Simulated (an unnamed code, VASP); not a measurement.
## C: VASP beside the unnamed code

Contents of INCAR:

```
ALGO = Normal
EDIFF = 1E-7
ENCUT = 520
GGA = PE
ISIF = 2
ISMEAR = 0
LASPH = T
LCHARG = F
LREAL = F
LWAVE = F
NBANDS = 36
NELM = 80
PREC = Accurate
SIGMA = 0.05
```

File KPOINTS:

```
k-points
0
Gamma
  12 12 2
```

Contents of POSCAR:

```
C
1.0
    2.4701348328     -0.0923780017     -0.0923780017
   -1.3150691126      2.1853885168     -0.0338126954
   -0.4555269730     -0.4555269730     12.1805302466
C
12
Direct
    0.0000000000      0.0000000000      0.1868593266
    0.0000000000      0.0000000000      0.6868593266
    0.0000000000      0.0000000000      0.3131406734
    0.0000000000      0.0000000000      0.8131406734
    0.3333333333      0.6666666667      0.5207665411
    0.6666666667      0.3333333333      0.0207665411
    0.3333333333      0.6666666667      0.9792334589
    0.6666666667      0.3333333333      0.4792334589
    0.3333333333      0.6666666667      0.6450950823
    0.6666666667      0.3333333333      0.1450950823
    0.3333333333      0.6666666667      0.8549049177
    0.6666666667      0.3333333333      0.3549049177
```

Input for the unnamed code:

```yaml
crystal:
  lattice:
    - [2.4701348328, -0.0923780017, -0.0923780017]
    - [-1.3150691126, 2.1853885168, -0.0338126954]
    - [-0.455526973, -0.455526973, 12.1805302466]
  atoms:
    - { symbol: C, position: [0.0, 0.0, 0.1868593266] }
    - { symbol: C, position: [0.0, 0.0, 0.6868593266] }
    - { symbol: C, position: [0.0, 0.0, 0.3131406734] }
    - { symbol: C, position: [0.0, 0.0, 0.8131406734] }
    - { symbol: C, position: [0.3333333333, 0.6666666667, 0.5207665411] }
    - { symbol: C, position: [0.6666666667, 0.3333333333, 0.0207665411] }
    - { symbol: C, position: [0.3333333333, 0.6666666667, 0.9792334589] }
    - { symbol: C, position: [0.6666666667, 0.3333333333, 0.4792334589] }
    - { symbol: C, position: [0.3333333333, 0.6666666667, 0.6450950823] }
    - { symbol: C, position: [0.6666666667, 0.3333333333, 0.1450950823] }
    - { symbol: C, position: [0.3333333333, 0.6666666667, 0.8549049177] }
    - { symbol: C, position: [0.6666666667, 0.3333333333, 0.3549049177] }
basis:
  ecutwfc: 520.0
kpoints:
  mp_grid: { grid: [12, 12, 2] }
hamiltonian:
  xc: pbe
  pseudopotentials: { kind: paw, paw: { folder: soft_1 } }
scf:
  occupations: { method: gaussian, width: 0.05 }
output:
  forces: true
  stress: true
  eigenvalues: true
```

Change from the starting cell: equal engineering shear yz, xz and xy -0.0733, equal normal strain along x, y and z -0.0200.

Alike in both runs: task single point; functional PBE; k mesh 12 × 12 × 2; occupations gaussian, width 0.05 eV; no spin polarisation.

|  | VASP | unnamed code |
| --- | --- | --- |
| version | VASP 6.6.1 | unnamed code |
| potentials or method | VASP PAW PBE potentials, release 64 (C) | scalar-relativistic, plane waves, PAW |
| plane-wave cutoff (eV) | 520 | 520 |
| valence electrons in the cell | 48 | 48 |

|  | VASP | unnamed code | unnamed code less VASP |
| --- | --- | --- | --- |
| gap on the k mesh at the Fermi level (eV) | 2.43 | 2.44 | +0.011 |
| least direct gap on the mesh (eV) | 3.60 | 3.60 | +0.005 |
| pressure (GPa) | 36.2 | 35.4 | -0.86 |
| traceless stress, the component that is largest in VASP (GPa) | 46.28 | 46.09 | -0.192 |
| rms of the force components (eV/Å) | 0.595 | 0.581 | -0.0140 |

Atom by atom the forces differ by 0.015 eV/Å (rms over components). Both programs put the cell under a high pressure, so it lies far from rest at this level.

Cost of the runs:

|  | VASP | unnamed code |
| --- | --- | --- |
| wall time | not given | 26 s |
| run on | 1 core | 2 threads |
| processor | AMD EPYC 7R13 | Arm Neoverse N1 |
| launch command | `mpirun -np 1 vasp_std > vasp.out` | `dft run input.yaml --threads 2 --pin off --max-ram 4096MiB --backend cpu --events-out ev --progress --plain --runs-dir out` |

Each run was timed once on a host shared with other jobs, which can slow it. A time includes anything else that the run computed. The unnamed code was a development build. These times show the scale of the cost.
